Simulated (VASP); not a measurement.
Runs of VASP 6.6.1 on TiO. The typed cell holds 4 atoms: a = 2.852 Å, b = 2.887 Å, c = 5.637 Å, α = 90.56°, β = 88.99°, γ = 120.34°. 

```tsv
k mesh	gap on the mesh (eV)	pressure (GPa)	largest force (eV/Å)
12 × 12 × 6	-	-4.1	3.14
4 × 4 × 1	0.11	-2.9	3.12
4 × 4 × 2	0.11	-3.8	3.11
6 × 6 × 4	(a)	-4.0	3.15
8 × 8 × 4	-	-4.0	3.14
1 × 1 × 1	0.58	(c)	(b)
6 × 6 × 2	-	-4.1	3.14
```

Alike in all rows: task single point; level r2SCAN; potentials or basis VASP PAW PBE potentials, release 64 (Ti_sv, O); no spin polarisation; cell as given; cutoff (eV) 520; smearing gaussian 0.1 eV.

Question: Estimate the missing entries.

Answer: (a) 0.10; (b) 3.73; (c) 47.2.

Caveats: some runs use coarse meshes; the PAW data sets were made with another functional, which shifts forces and pressure a little; semilocal functionals often make such compounds metallic where correlation or magnetic order opens a gap, which also shifts bond lengths (some runs).

A k mesh can miss the band edges.

Cost: 7 timed runs behind this (r2SCAN single point; inputs of 4 atoms) took 19 s to 18 min of wall time each (median 75 s), on one MPI rank of Intel Xeon 6975P-C (Granite Rapids). Launch command of the longest: `mpirun -np 1 vasp_std > vasp.out`. The hosts were shared with other jobs, which can slow a run.
